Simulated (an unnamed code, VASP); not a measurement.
Ti in VASP and in the unnamed code

```
Ti
1.0
     3.18600    0.00000    0.00000
    -1.59300    2.75915    0.00000
     0.00000    0.00000    4.31112
Ti
2
Cartesian
  0.0000 1.8394 1.0778
  1.5930 0.9197 3.2333
```

Change from the starting cell: strain +0.080 along x and y, -0.080 along z, atoms carried along.

Alike in both runs: task single point; functional PBEsol; k mesh 18 × 18 × 10; occupations gaussian, width 0.15 eV; no spin polarisation.

|  | VASP | unnamed code |
| --- | --- | --- |
| version | VASP 6.6.1 | unnamed code |
| potentials or method | VASP PAW PBE potentials, release 64 (Ti_sv) | scalar-relativistic, plane waves, PAW |
| plane-wave cutoff (eV) | 520 | 420 |
| valence electrons in the cell | 24 | 24 |

```csv
,VASP,unnamed code,unnamed code less VASP
gap on the k mesh at the Fermi level (eV),none,none,-
pressure (GPa),-11.1,-11.0,+0.10
"traceless stress, the component that is largest in VASP (GPa)",7.24,7.28,+0.040
```

VASP's potentials were made for PBE, not for PBEsol. A gap of «none» marks a metal or a gap that the smearing closes.

Run times:

- unnamed code: 14 s of wall time on 1 thread of an Intel Xeon at 2.5 GHz (Skylake/Cascade Lake), started by `dft run input.yaml --threads 1 --pin off --max-ram 2560MiB --backend cpu --events-out ev --progress --plain --runs-dir out`.

Each run was timed once on a shared host, so it is rough. A run may also have computed things that aren't shown. The unnamed code was a development build.
